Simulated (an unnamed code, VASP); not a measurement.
## One calculation of Si15Ru, two programs

INCAR

```
SYSTEM = Si15Ru
PREC = Accurate ; ENCUT = 500
EDIFF = 1E-6 ; ISMEAR = 0
SIGMA = 0.05 ; LREAL = .False.
LASPH = .True. ; NELM = 200
ALGO = Normal ; ISIF = 2
LWAVE = .False. ; LCHARG = .True.
ISPIN = 2 ; MAGMOM = 4 0 0 0 0 0 0 0 0 0 0 0 0 0 0 0
LORBIT = 11 ; LMAXMIX = 4
GGA = PS ; LELF = .True.
LVHAR = .True. ; NBANDS = 55
GGA_COMPAT = .False.
```

The input KPOINTS:

```
regular mesh
0
Gamma
  3 3 3
  0 0 0
```

Contents of POSCAR:

```
Si15Ru
1.0
    0.0000000000      5.4370000000      5.4370000000
    5.4370000000      0.0000000000      5.4370000000
    5.4370000000      5.4370000000      0.0000000000
Ru Si
1 15
Direct
    0.9994548739      0.0015801656      0.9990477056
    0.9988239117      0.9984117139      0.5008022659
    0.9988345462      0.5018713609      0.9985727791
    0.9999824361      0.5002708257      0.5010490405
    0.5011845528      0.9990184673      0.9983341296
    0.5024393815      0.9982525157      0.5008010695
    0.5004876265      0.5019085331      0.9988059513
    0.5008940088      0.5004111821      0.4994156308
    0.1230588007      0.1239247334      0.1227486104
    0.1245090729      0.1222090826      0.6293616816
    0.1224146599      0.6322483885      0.1228948002
    0.1260532739      0.6244960287      0.6245821407
    0.6298492753      0.1239245445      0.1227491328
    0.6250248347      0.1256949588      0.6244815349
    0.6250727670      0.6252145341      0.1246603551
    0.6260197922      0.6244749060      0.6249814536
```

Input for the unnamed code:

```yaml
crystal:
  lattice:
    - [0.0, 5.437, 5.437]
    - [5.437, 0.0, 5.437]
    - [5.437, 5.437, 0.0]
  atoms:
    - { symbol: Ru, position: [0.9994548739, 0.0015801656, 0.9990477056], spin: 4.0 }
    - { symbol: Si, position: [0.9988239117, 0.9984117139, 0.5008022659] }
    - { symbol: Si, position: [0.9988345462, 0.5018713609, 0.9985727791] }
    - { symbol: Si, position: [0.9999824361, 0.5002708257, 0.5010490405] }
    - { symbol: Si, position: [0.5011845528, 0.9990184673, 0.9983341296] }
    - { symbol: Si, position: [0.5024393815, 0.9982525157, 0.5008010695] }
    - { symbol: Si, position: [0.5004876265, 0.5019085331, 0.9988059513] }
    - { symbol: Si, position: [0.5008940088, 0.5004111821, 0.4994156308] }
    - { symbol: Si, position: [0.1230588007, 0.1239247334, 0.1227486104] }
    - { symbol: Si, position: [0.1245090729, 0.1222090826, 0.6293616816] }
    - { symbol: Si, position: [0.1224146599, 0.6322483885, 0.1228948002] }
    - { symbol: Si, position: [0.1260532739, 0.6244960287, 0.6245821407] }
    - { symbol: Si, position: [0.6298492753, 0.1239245445, 0.1227491328] }
    - { symbol: Si, position: [0.6250248347, 0.1256949588, 0.6244815349] }
    - { symbol: Si, position: [0.625072767, 0.6252145341, 0.1246603551] }
    - { symbol: Si, position: [0.6260197922, 0.624474906, 0.6249814536] }
basis:
  ecutwfc: 420
  ecutrho_ratio: 4
kpoints:
  mp_grid: { grid: [3, 3, 3] }
hamiltonian:
  xc: pbesol
scf:
  occupations: { method: gaussian, width: 0.05 }
  lower_state_search: "off"
  max_iter: 150
output:
  forces: true
  stress: true
  eigenvalues: true
  populations: true
  hubbard: { sites: [{ site: 0, l: d }] }
magnetization:
  spin_polarized: true
```

Alike in both runs: task single point; functional PBEsol; k mesh 3 × 3 × 3; occupations gaussian, width 0.05 eV; collinear spin.

|  | VASP | unnamed code |
| --- | --- | --- |
| version | VASP 6.6.1 | unnamed code |
| potentials or method | VASP PAW PBE potentials, release 64 (Ru_pv, Si) | scalar-relativistic, plane waves, PAW |
| plane-wave cutoff (eV) | 500 | 420 |
| valence electrons in the cell | 74 | 76 |

```tsv
	VASP	unnamed code	unnamed code less VASP
gap on the k mesh at the Fermi level (eV)	0.58	0.58	+0.002
least direct gap on the mesh (eV)	0.83	0.83	+0.002
pressure (GPa)	-0.9	-1.0	-0.10
rms of the force components (eV/Å)	0.015	0.012	-0.0029
net moment per atom (μB)	0.00	0.00	0.000
```

VASP's potentials were made for PBE, not for PBEsol. Atom by atom the forces differ by 0.003 eV/Å (rms over components). With one functional, cell and mesh, what is left measures potentials, basis and numerics. VASP's potentials hold 74 valence electrons a cell and the unnamed code's 76, so a difference there can come from the potentials and not from the codes. The unnamed code's warnings: seeded moment not kept.

Cost of the runs:

- unnamed code: 32 s of wall time on 4 threads of an Arm Neoverse V1, started by `dft run input.yaml --threads 4 --pin off --max-ram 8192MiB --backend cpu --events-out ev --progress --plain --runs-dir out`.

Each time is that of a single run on a shared host, so it is rough. A time includes anything else that the run computed. The unnamed code was a development build.
